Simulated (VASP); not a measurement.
# InAsH2 in VASP: a series of runs

InAsH2 is run at these levels: PBE+D3(BJ); tasks: single point.

Everything below comes from runs of VASP 6.6.1. Logs are shortened: lines on timing, memory, paths and dates and some standing lists are left out, and cuts for length are marked.

## (1) The cell of the first run

The cell holds a slab with vacuum, 4 atoms: a = 4.335 Å, b = 4.335 Å, c = 18.670 Å, α = 90.00°, β = 90.00°, γ = 120.00°.

## (2) Single point, PBE+D3(BJ)

File INCAR:

```
ALGO = Normal
DIPOL = 0.5 0.5 0.296
EDIFF = 1E-6
ENCUT = 400
GGA = PE
GGA_COMPAT = F
IDIPOL = 3
ISIF = 2
ISMEAR = 0
IVDW = 12
LASPH = T
LCHARG = F
LDIPOL = T
LREAL = F
LWAVE = F
NBANDS = 18
NELM = 120
NELMDL = -8
PREC = Accurate
SIGMA = 0.05
```

File KPOINTS:

```
k-points
0
Gamma
  6 6 1
```

File POSCAR:

```
InAsH2
1.0
    4.3353547912      0.0000000000      0.0000000000
   -2.1676773956      3.7545273836      0.0000000000
    0.0000000000      0.0000000000     18.6695326066
In As H
1 1 2
Direct
    0.3333333333      0.6666666667      0.2501151317
    0.6666666667      0.3333333333      0.2142528195
   -0.1672296813      0.0000000000      0.3599197017
    0.1672296813      0.0000000000      0.3599197017
```

Potentials or basis: VASP PAW PBE potentials, release 64 (In_d, As, H).

Launch:

```sh
> cat potpaw_PBE.64/In_d/POTCAR potpaw_PBE.64/As/POTCAR potpaw_PBE.64/H/POTCAR > POTCAR
> mpirun -np 1 vasp_std > vasp.out
```

OUTCAR:

```text
EDIFF = 1E-6
   ENCUT = 400
   GGA = PE
   ISIF = 2
   ISMEAR = 0
   IVDW = 12
   LASPH = T
   LREAL = F
   NELM = 120
   NELMDL = -8
   PREC = Accurate
 IVDW          = 12

 ion  position               nearest neighbor table
   1  0.333  0.667  0.250-   2 2.59   2 2.59   2 2.59
   2  0.667  0.333  0.214-   1 2.59   1 2.59   1 2.59
   3  0.833  0.000  0.360-
   4  0.167  0.000  0.360-

  LATTYP: Found a hexagonal cell.
 ALAT       =     4.3353547912
 C/A-ratio  =     4.3063448105

  Lattice vectors:

 A1 = (   4.3353547912,   0.0000000000,   0.0000000000)
 A2 = (  -2.1676773956,   3.7545273836,   0.0000000000)
 A3 = (   0.0000000000,   0.0000000000,  18.6695326066)

Analysis of symmetry for initial positions (statically):
=====================================================================
 Subroutine PRICEL returns:
 Original cell was already a primitive cell.

 Routine SETGRP: Setting up the symmetry group for a
 hexagonal supercell.

 Subroutine GETGRP returns: Found  2 space group operations
 (whereof  2 operations were pure point group operations)
 out of a pool of 24 trial point group operations.

The static configuration has the point symmetry C_1h.

Analysis of symmetry for dynamics (positions and initial velocities):
=====================================================================
 Subroutine PRICEL returns:
 Original cell was already a primitive cell.

 Routine SETGRP: Setting up the symmetry group for a
 hexagonal supercell.

 Subroutine GETGRP returns: Found  2 space group operations
 (whereof  2 operations were pure point group operations)
 out of a pool of 24 trial point group operations.

The dynamic configuration has the point symmetry C_1h.

 Subroutine INISYM returns: Found  2 space group operations
 (whereof  2 operations are pure point group operations),
 and found     1 'primitive' translations

----------------------------------------------------------------------------------------

                                     Primitive cell

  volume of cell :     303.8879

  direct lattice vectors                    reciprocal lattice vectors
     4.335354791  0.000000000  0.000000000     0.230661629  0.133172554  0.000000000
    -2.167677396  3.754527384  0.000000000     0.000000000  0.266345108  0.000000000
     0.000000000  0.000000000 18.669532607     0.000000000  0.000000000  0.053563205

  length of vectors
     4.335354791  4.335354791 18.669532607     0.266345108  0.266345108  0.053563205

  position of ions in fractional coordinates (direct lattice)
     0.333333333  0.666666667  0.250115132
     0.666666667  0.333333333  0.214252819
     0.832770319  0.000000000  0.359919702
     0.167229681  0.000000000  0.359919702

  ion indices of the primitive-cell ions
   primitive index   ion index
                 1           1
                 2           2
                 3           3
                 4           4

----------------------------------------------------------------------------------------

 KPOINTS: k-points

Automatic generation of k-mesh.
 Grid dimensions read from file:
 generate k-points for:    6    6    1

 Generating k-lattice:

  Cartesian coordinates                     Fractional coordinates (reciprocal lattice)
     0.038443605  0.022195426  0.000000000     0.166666667  0.000000000  0.000000000
     0.000000000  0.044390851  0.000000000     0.000000000  0.166666667  0.000000000
     0.000000000  0.000000000  0.053563205     0.000000000  0.000000000  1.000000000

  Length of vectors
     0.044390851  0.044390851  0.053563205

  Shift w.r.t. Gamma in fractional coordinates (k-lattice)
     0.000000000  0.000000000  0.000000000

 Subroutine IBZKPT returns following result:
 ===========================================

 Found     13 irreducible k-points:

 Following reciprocal coordinates:
            Coordinates               Weight
  0.000000  0.000000  0.000000      1.000000
  0.166667  0.000000  0.000000      4.000000
  0.000000  0.166667  0.000000      2.000000
  0.333333  0.000000  0.000000      4.000000
  0.000000  0.333333  0.000000      2.000000
  0.500000  0.000000  0.000000      2.000000
  0.000000  0.500000  0.000000      1.000000
  0.166667  0.166667  0.000000      4.000000
 -0.333333  0.166667  0.000000      2.000000
  0.333333  0.166667  0.000000      4.000000
 -0.166667  0.500000  0.000000      4.000000
  0.500000  0.333333  0.000000      4.000000
  0.333333  0.333333  0.000000      2.000000
   k-points           NKPTS =     13   k-points in BZ     NKDIM =     13   number of bands    NBANDS=     18
   number of dos      NEDOS =    301   number of ions     NIONS =      4
   total plane-waves  NPLWV =  98784
   dimension x,y,z NGX =    28 NGY =   28 NGZ =  126
   dimension x,y,z NGXF=    56 NGYF=   56 NGZF=  252
   ions per type =               1   1   2
   NGX,Y,Z   is equivalent  to a cutoff of  10.74, 10.74, 11.22 a.u.
   NGXF,Y,Z  is equivalent  to a cutoff of  21.47, 21.47, 22.44 a.u.
 SYSTEM =  unknown system
   PREC   = accura    normal or accurate (medium, high low for compatibility)
   ISTART =      0    job   : 0-new  1-cont  2-samecut
   ICHARG =      2    charge: 1-file 2-atom 10-const
   ISPIN  =      1    spin polarized calculation?
   LNONCOLLINEAR =      F non collinear calculations
   LSORBIT =      F    spin-orbit coupling
   LASPH  =      T    aspherical Exc in radial PAW
   ENCUT  =  400.0 eV  29.40 Ry    5.42 a.u.   7.07  7.07 30.45*2*pi/ulx,y,z
   NELM   =    120;   NELMIN=  2; NELMDL= -8     # of ELM steps
   EDIFF  = 0.1E-05   stopping-criterion for ELM
   LREAL  =      F    real-space projection
   EDIFFG = 0.1E-04   stopping-criterion for IOM
   NSW    =      0    number of steps for IOM
   IBRION =     -1    ionic relax: 0-MD 1-quasi-New 2-CG
   NFREE  =      0    steps in history (QN), initial steepest desc. (CG)
   ISIF   =      2    stress and relaxation
   ISYM   =      2    0-nonsym 1-usesym 2-fastsym
   POTIM  = 0.5000    time-step for ionic-motion
   TEBEG  =    0.0;   TEEND  =   0.0 temperature during run
   PSTRESS=    0.0 pullay stress
   NELECT =      20.0000    total number of electrons
   NUPDOWN=      -1.0000    fix difference up-down
   EMIN   =  10.00;   EMAX   =-10.00  energy-range for DOS
   EFERMI =   0.00;   METHOD = LEGACY
   ISMEAR =     0;   SIGMA  =   0.05  broadening in eV -4-tet -1-fermi 0-gaus
   EFERMI_NEDOS =   21; number of points for ismear=-14 and -15
   IALGO  =     38    algorithm
   IMIX   =      4    mixing-type and parameters
     AMIX     =   0.40;   BMIX     =  1.00
     AMIX_MAG =   1.60;   BMIX_MAG =  1.00
  volume/ion in A,a.u.               =      75.97       512.68
  Fermi-wavevector in a.u.,A,eV,Ry     =   0.660968  1.249048  5.944094  0.436879
  Thomas-Fermi vector in A             =   1.733581
   LORBIT       =      0    0 simple, 1 ext, 2 COOP (PROOUT), +10 PAW based schemes
   GGA     = PE    functional components
   LHFCALC =     F    Hartree Fock is set to
   AEXX    =    0.0000 exact exchange contribution
   IVDW    =    12    specifies the selected vdW correction
   LEPSILON=     F    determine dielectric tensor
   LRPA    =     F    only Hartree local field effects (RPA)
 non-spin polarized calculation
 Gauss-broadening in eV      SIGMA  =   0.05
  energy-cutoff  :      400.00
  volume of cell :      303.89
 maximum number of plane-waves:      5540
   NGX = 15   NGY = 15   NGZ = 61

 dipolmoment           0.000000      0.000000     -0.030661 electrons x Angstroem

 number of electron      19.9999996 magnetization

 dipolmoment           0.000000      0.000000      0.016525 electrons x Angstroem

 Free energy of the ion-electron system (eV)
  ---------------------------------------------------
  ext. energy  EPLUGINS =         0.00000000
  ---------------------------------------------------
  free energy    TOTEN  =       -11.18091883 eV

  energy without entropy =      -11.18091883  energy(sigma->0) =      -11.18091883

 E-fermi :  -3.4153     XC(G=0):  -2.7551

 val. band max:       -3.6632968455   @ k =   0.0000   0.0000   0.0000
 cond. band min:      -2.8090374223   @ k =   0.3333   0.3333   0.0000
 fundamental gap:      0.8542594231
 Fermi energy:        -3.4153391368

 k-point     1 :       0.0000    0.0000    0.0000
  band No.  band energies     occupation
      1     -17.6975      2.00000
      2     -17.5953      2.00000
      3     -17.5901      2.00000
      4     -17.5129      2.00000
      5     -17.5057      2.00000
      6     -14.0888      2.00000
[... 10 lines left out ...]
     17       1.8029      0.00000
     18       2.4611      0.00000

 k-point     2 :       0.1667    0.0000    0.0000
  band No.  band energies     occupation
      1     -17.6961      2.00000
      2     -17.5991      2.00000
      3     -17.5875      2.00000
      4     -17.5154      2.00000
      5     -17.4997      2.00000
      6     -13.8801      2.00000
[... 10 lines left out ...]
     17       2.2444      0.00000
     18       2.7544      0.00000

 k-point     3 :       0.0000    0.1667    0.0000
  band No.  band energies     occupation
      1     -17.6967      2.00000
      2     -17.6017      2.00000
      3     -17.5840      2.00000
      4     -17.5097      2.00000
      5     -17.5056      2.00000
      6     -13.8798      2.00000
[... 10 lines left out ...]
     17       2.4968      0.00000
     18       2.6191      0.00000

 k-point     4 :       0.3333    0.0000    0.0000
  band No.  band energies     occupation
      1     -17.7067      2.00000
      2     -17.6008      2.00000
      3     -17.5795      2.00000
      4     -17.5215      2.00000
      5     -17.4814      2.00000
      6     -13.3604      2.00000
[... 144 lines left out ...]
      4     -17.5181      2.00000
      5     -17.4803      2.00000
      6     -13.0199      2.00000
[... 10 lines left out ...]
     17       3.6854      0.00000
     18       4.0142      0.00000

 k-point    12 :       0.5000    0.3333    0.0000
  band No.  band energies     occupation
      1     -17.7084      2.00000
      2     -17.5994      2.00000
      3     -17.5805      2.00000
      4     -17.5222      2.00000
      5     -17.4762      2.00000
      6     -13.0224      2.00000
[... 10 lines left out ...]
     17       3.8619      0.00000
     18       4.2937      0.00000

 k-point    13 :       0.3333    0.3333    0.0000
  band No.  band energies     occupation
      1     -17.7059      2.00000
      2     -17.5984      2.00000
      3     -17.5823      2.00000
      4     -17.5183      2.00000
      5     -17.4806      2.00000
      6     -12.8257      2.00000
[... 10 lines left out ...]
     17       3.9227      0.00000
     18       4.6460      0.00000

------------------------ aborting loop because EDIFF is reached ----------------------------------------

 vacuum level on the upper side and lower side of the slab       (xc-potential included)         0.077        -0.097

 Edisp (eV)   -0.41621

 E8    (eV) :    -0.1798

  FORCE on cell =-STRESS in cart. coord.  units (eV):
  Direction    XX          YY          ZZ          XY          YZ          ZX
  --------------------------------------------------------------------------------------
  -------------------------------------------------------------------------------------
  Total      -5.44416    -0.05935    -0.51390     0.00000     0.13328     0.00000
  in kB     -28.70306    -0.31293    -2.70941     0.00000     0.70269     0.00000
  external pressure =      -10.58 kB  Pullay stress =        0.00 kB

 VOLUME and BASIS-vectors are now :
 -----------------------------------------------------------------------------
  energy-cutoff  :      400.00
  volume of cell :      303.89
      direct lattice vectors                 reciprocal lattice vectors
     4.335354791  0.000000000  0.000000000     0.230661629  0.133172554  0.000000000
    -2.167677396  3.754527384  0.000000000     0.000000000  0.266345108  0.000000000
     0.000000000  0.000000000 18.669532607     0.000000000  0.000000000  0.053563205

 POSITION                                       TOTAL-FORCE (eV/Angst)
 -----------------------------------------------------------------------------------
     -0.00000      2.50302      4.66953        -0.000000      0.096575      0.326755
      2.16768      1.25151      4.00000        -0.000000     -0.121671     -0.094952
      3.61035      0.00000      6.71953         3.329426      0.012548     -0.115901
      0.72500      0.00000      6.71953        -3.329426      0.012548     -0.115901
 -----------------------------------------------------------------------------------
    total drift:                               -0.000000     -0.000024      0.000007

  FREE ENERGIE OF THE ION-ELECTRON SYSTEM (eV)
  ---------------------------------------------------
  free  energy   TOTEN  =       -11.5971327351 eV

  energy  without entropy=      -11.5971327351  energy(sigma->0) =      -11.59713274

 vacuum level on the upper side and lower side of the slab         1.960         1.779
```

Wall time 1.8 min (1 thread of Intel Xeon 8481C, shared host); peak memory 0.34 GiB.

What came out:

- Free energy: -11.5971 eV
- Largest force: 3.331 eV/Å
- Band gap on the k mesh: 0.85 eV (least direct gap 0.88 eV)
- Dispersion energy per atom: -0.104 eV

Forces in eV/Å, atoms in the order of the input:
```
In   0.000  0.097  0.327
As   0.000 -0.122 -0.095
H    3.329  0.013 -0.116
H   -3.329  0.013 -0.116
```

Levels at points of the mesh, in eV from the valence-band top:
```tsv
k point	band 7	band 8	band 9	band 10	band 11	band 12	band 13	band 14
(0.00, 0.00, 0.00)	-4.17	-0.96	0.00	0.00	0.88	2.90	4.85	4.96
(0.50, 0.00, 0.00)	-5.09	-2.77	-1.30	-0.82	1.15	2.58	3.76	6.77
(0.00, 0.50, 0.00)	-5.17	-2.97	-1.30	-0.45	1.80	2.87	3.27	5.79
```

Caveat: spin-orbit coupling is left out, which moves the levels of the heavy elements.

## (3) Single point, PBE+D3(BJ)

File INCAR:

```
PREC = Accurate
ENCUT = 400
EDIFF = 1E-6
ISMEAR = 0
SIGMA = 0.05
LREAL = False
LASPH = True
NELM = 120
ALGO = Normal
ISIF = 2
LWAVE = False
LCHARG = True
LDIPOL = True
IDIPOL = 3
DIPOL = 0.5 0.5 0.287
GGA = PE
IVDW = 12
LELF = True
LVHAR = True
LVACPOTAV = True
NBANDS = 18
GGA_COMPAT = False
NELMDL = -8
```

File KPOINTS:

```
Automatic mesh
0
Gamma
  6 6 1
```

Changes to POSCAR since step 2:

```diff
@@ -10,3 +10,3 @@
     0.6666666667      0.3333333333      0.2142528195
-   -0.1672296813      0.0000000000      0.3599197017
-    0.1672296813      0.0000000000      0.3599197017
+   -0.2922482844      0.0000000000      0.3427794761
+    0.2922482844      0.0000000000      0.3427794761
```

Potentials or basis: VASP PAW PBE potentials, release 64 (In_d, As, H).

Launch:

```sh
> cat potpaw_PBE.64/In_d/POTCAR potpaw_PBE.64/As/POTCAR potpaw_PBE.64/H/POTCAR > POTCAR
> mpirun -np 1 vasp_std > vasp.out
```

It took 1.7 min on 1 thread of Intel Xeon 8481C, shared host; peak memory 0.34 GiB.

The run converged. Its results:

```yaml
Free_energy: -10.4491 eV
Largest_force: 1.229 eV/Å
Band_gap_on_the_k_mesh: 0.13 eV (least direct gap 0.38 eV)
Dispersion_energy_per_atom: -0.105 eV
```

Forces in eV/Å, atoms in the order of the input:
```
In   0.000  0.296  1.193
As   0.000  0.494 -0.879
H   -0.816 -0.395 -0.157
H    0.816 -0.395 -0.157
```

Levels at points of the mesh, in eV from the valence-band top:
```tsv
k point	band 6	band 7	band 8	band 9	band 10	band 11	band 12	band 13	band 14	band 15
(0.00, 0.00, 0.00)	-11.03	-4.86	-0.83	-0.58	-0.18	0.38	1.23	4.31	4.61	5.07
(0.50, 0.00, 0.00)	-9.96	-5.78	-3.27	-1.70	-0.88	0.27	1.95	3.78	6.36	6.58
(0.00, 0.50, 0.00)	-9.94	-6.02	-2.87	-2.02	-0.94	1.56	1.57	3.34	5.75	6.75
```

Caveat: spin-orbit coupling is left out, which moves the levels of the heavy elements.

[end of part 1 of 2]
